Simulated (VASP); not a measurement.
# Re (P6_3/mmc) in VASP: single point with PBE

Aim: the single point of Re with PBE.

Program: VASP 6.6.1. These are calculated values, not measurements. Logs are shortened: lines on timing, memory, paths and dates and some standing lists are left out, and cuts for length are marked.

## Step 1: The cell of the first run

The structure is hexagonal, space group P6_3/mmc (No. 194). The conventional cell has a = 2.697 Å, b = 2.697 Å, c = 4.732 Å, α = 90.00°, β = 90.00°, γ = 120.00°. Within 3.6 Å of Re (site symmetry -6m2) lie 12 Re at 2.70 to 2.83 Å.

## Step 2: Single point, PBE (Ta replaced by Re, lengths x 0.933, strained)

File INCAR:

```
SYSTEM = Re
ALGO = Normal
EDIFF = 1E-6
ENCUT = 520
GGA = PE
ISIF = 2
ISMEAR = 0
LASPH = .True.
LCHARG = .True.
LELF = .True.
LREAL = .False.
LVHAR = .True.
LWAVE = .False.
NBANDS = 14
NELM = 60
PREC = Accurate
SIGMA = 0.1
```

File KPOINTS:

```
k-points
0
Gamma
  18 18 10
  0 0 0
```

File POSCAR:

```
Re
1.0
    2.6970012586      0.0000000000      0.0000000000
   -1.3485006293      2.3356716040      0.0000000000
    0.0000000000      0.0000000000      4.7317232558
Re
2
Direct
    0.6666666700      0.3333333300      0.7500000000
    0.3333333300      0.6666666700      0.2500000000
```

Potentials or basis: VASP PAW PBE potentials, release 64 (Re).

On the command line:

```bash
$ cat potpaw_PBE.64/Re/POTCAR > POTCAR
$ mpirun -np 1 vasp_std > vasp.out
```

OUTCAR:

```text
SYSTEM = Re
   EDIFF = 1E-6
   ENCUT = 520
   GGA = PE
   ISIF = 2
   ISMEAR = 0
   LASPH = .True.
   LREAL = .False.
   NELM = 60
   PREC = Accurate

 ion  position               nearest neighbor table
   1  0.667  0.333  0.750-   2 2.83   2 2.83   2 2.83   2 2.83   2 2.83   2 2.83
   2  0.333  0.667  0.250-   1 2.83   1 2.83   1 2.83   1 2.83   1 2.83   1 2.83

  LATTYP: Found a hexagonal cell.
 ALAT       =     2.6970012586
 C/A-ratio  =     1.7544386532

  Lattice vectors:

 A1 = (   2.6970012586,   0.0000000000,   0.0000000000)
 A2 = (  -1.3485006293,   2.3356716040,   0.0000000000)
 A3 = (   0.0000000000,   0.0000000000,   4.7317232558)

Analysis of symmetry for initial positions (statically):
=====================================================================
 Subroutine PRICEL returns:
 Original cell was already a primitive cell.

 Routine SETGRP: Setting up the symmetry group for a
 hexagonal supercell.

 Subroutine GETGRP returns: Found 24 space group operations
 (whereof 12 operations were pure point group operations)
 out of a pool of 24 trial point group operations.

The static configuration has the point symmetry D_3d.
 The point group associated with its full space group is D_6h.

Analysis of symmetry for dynamics (positions and initial velocities):
=====================================================================
 Subroutine PRICEL returns:
 Original cell was already a primitive cell.

 Routine SETGRP: Setting up the symmetry group for a
 hexagonal supercell.

 Subroutine GETGRP returns: Found 24 space group operations
 (whereof 12 operations were pure point group operations)
 out of a pool of 24 trial point group operations.

The dynamic configuration has the point symmetry D_3d.
 The point group associated with its full space group is D_6h.

 Subroutine INISYM returns: Found 24 space group operations
 (whereof 12 operations are pure point group operations),
 and found     1 'primitive' translations

----------------------------------------------------------------------------------------

                                     Primitive cell

  volume of cell :      29.8066

  direct lattice vectors                    reciprocal lattice vectors
     2.697001259  0.000000000  0.000000000     0.370782178  0.214071190  0.000000000
    -1.348500629  2.335671604  0.000000000     0.000000000  0.428142380  0.000000000
     0.000000000  0.000000000  4.731723256     0.000000000  0.000000000  0.211339494

  length of vectors
     2.697001259  2.697001259  4.731723256     0.428142380  0.428142380  0.211339494
[... 93 lines left out ...]
   NUPDOWN=      -1.0000    fix difference up-down
   EMIN   =  10.00;   EMAX   =-10.00  energy-range for DOS
   EFERMI =   0.00;   METHOD = LEGACY
   ISMEAR =     0;   SIGMA  =   0.10  broadening in eV -4-tet -1-fermi 0-gaus
   EFERMI_NEDOS =   21; number of points for ismear=-14 and -15
   IALGO  =     38    algorithm
   IMIX   =      4    mixing-type and parameters
     AMIX     =   0.40;   BMIX     =  1.00
     AMIX_MAG =   1.60;   BMIX_MAG =  1.00
  volume/ion in A,a.u.               =      14.90       100.57
  Fermi-wavevector in a.u.,A,eV,Ry     =   1.272565  2.404800 22.033581  1.619423
  Thomas-Fermi vector in A             =   2.405437
   LORBIT       =      0    0 simple, 1 ext, 2 COOP (PROOUT), +10 PAW based schemes
   GGA     = PE    functional components
   LHFCALC =     F    Hartree Fock is set to
   AEXX    =    0.0000 exact exchange contribution
   IVDW    =     0    specifies the selected vdW correction
   LEPSILON=     F    determine dielectric tensor
   LRPA    =     F    only Hartree local field effects (RPA)
 non-spin polarized calculation
 Gauss-broadening in eV      SIGMA  =   0.10
  energy-cutoff  :      520.00
  volume of cell :       29.81
 maximum number of plane-waves:       831
 NGX is ok and might be reduce to    20

 number of electron      14.0000000 magnetization

 Free energy of the ion-electron system (eV)
  ---------------------------------------------------
  ext. energy  EPLUGINS =         0.00000000
  ---------------------------------------------------
  free energy    TOTEN  =       -24.65399839 eV

  energy without entropy =      -24.64459696  energy(sigma->0) =      -24.64929767

 E-fermi :   7.8790     XC(G=0): -13.6548

 val. band max:        7.8764674946   @ k =   0.1111   0.1111   0.0000
 cond. band min:       7.8803606211   @ k =   0.3333   0.2222   0.5000
 fundamental gap:      0.0038931265
 Fermi energy:         7.8789940470

 k-point     1 :       0.0000    0.0000    0.0000
  band No.  band energies     occupation
      1      -2.0417      2.00000
      2       1.0315      2.00000
      3       5.2284      2.00000
      4       6.3216      2.00000
      5       6.3216      2.00000
      6       6.9217      2.00000
      7       6.9217      2.00000
      8       7.4635      2.00000
      9       8.6781      0.00000
     10       8.6781      0.00000
     11      11.1016      0.00000
     12      11.1016      0.00000
     13      16.5463      0.00000
     14      22.3767      0.00000
[... 377 lines left out ...]
      1       2.2578      2.00000
      2       2.3952      2.00000
      3       2.6247      2.00000
      4       5.7434      2.00000
      5       5.7476      2.00000
      6       6.3141      2.00000
      7       6.7295      2.00000
      8      10.7639      0.00000
      9      11.1154      0.00000
     10      11.7376      0.00000
     11      13.8268      0.00000
     12      16.5774      0.00000
     13      17.7823      0.00000
     14      19.6007      0.00000

 [... further k-points ...]

------------------------ aborting loop because EDIFF is reached ----------------------------------------

  FORCE on cell =-STRESS in cart. coord.  units (eV):
  Direction    XX          YY          ZZ          XY          YZ          ZX
  --------------------------------------------------------------------------------------
  -------------------------------------------------------------------------------------
  Total        3.0160995      3.0160995     -4.2139688     -0.0000000      0.0000000      0.0000000
  in kB      162.1227595    162.1227595   -226.5111762     -0.0000000      0.0000000      0.0000000
  external PRESSURE =      32.5781143 kB  Pullay stress =       0.0000000 kB

 VOLUME and BASIS-vectors are now :
 -----------------------------------------------------------------------------
  energy-cutoff  :      520.00
  volume of cell :       29.81
      direct lattice vectors                 reciprocal lattice vectors
     2.697001259  0.000000000  0.000000000     0.370782178  0.214071190  0.000000000
    -1.348500629  2.335671604  0.000000000     0.000000000  0.428142380  0.000000000
     0.000000000  0.000000000  4.731723256     0.000000000  0.000000000  0.211339494

 POSITION                                       TOTAL-FORCE (eV/Angst)
 -----------------------------------------------------------------------------------
      1.34850      0.77856      3.54879        -0.000000     -0.000000      0.000000
     -0.00000      1.55711      1.18293         0.000000      0.000000      0.000000
 -----------------------------------------------------------------------------------
    total drift:                               -0.000000      0.000000     -0.000000

  FREE ENERGIE OF THE ION-ELECTRON SYSTEM (eV)
  ---------------------------------------------------
  free  energy   TOTEN  =       -24.6539983863 eV

  energy  without entropy=      -24.6445969558  energy(sigma->0) =      -24.64929767
```

stdout:

```text
POSCAR found type information on POSCAR Re
 POSCAR found :  1 types and       2 ions
 scaLAPACK will be used
 LDA part: xc-table for (Slater+PW92), standard interpolation
 POSCAR, INCAR and KPOINTS ok, starting setup
 FFT: planning ... GRIDC
 FFT: planning ... GRID_SOFT
 FFT: planning ... GRID
 WAVECAR not read
 entering main loop
```

Wall time 34 s (1 thread of AMD EPYC 9R45 (Zen 5), shared host); peak memory 0.17 GiB.

Results:

* Free energy: -24.6540 eV
* Pressure: 3.3 GPa
* Band gap on the k mesh: zero (bands 7 and 8 overlap by 2.89 eV)

Stress tensor (GPa, compression positive):
```
 16.21   0.00   0.00
  0.00  16.21   0.00
  0.00   0.00 -22.65
```

Levels at points of the mesh, in eV from the Fermi level:
```tsv
k point	band 3	band 4	band 5	band 6	band 7	band 8	band 9	band 10	band 11	band 12
(0.00, 0.00, 0.00)	-2.65	-1.56	-1.56	-0.96	-0.96	-0.42	0.80	0.80	3.22	3.22
(0.50, 0.00, 0.00)	-5.44	-2.11	-1.52	-1.36	-1.26	3.66	4.48	4.81	5.86	6.85
(0.00, 0.00, 0.50)	-2.99	-2.99	-1.54	-1.54	-1.54	-1.54	2.41	2.41	2.41	2.41
(0.50, 0.00, 0.50)	-4.49	-4.49	0.60	0.60	0.83	0.83	4.35	4.35	4.66	4.66
```

Caveat: the cell differs from its parent crystal (Ta replaced by Re, lengths x 0.933, strained); the stress differs along the axes, from -23 to 16 GPa; spin-orbit coupling is left out, which moves the levels of the heavy elements.
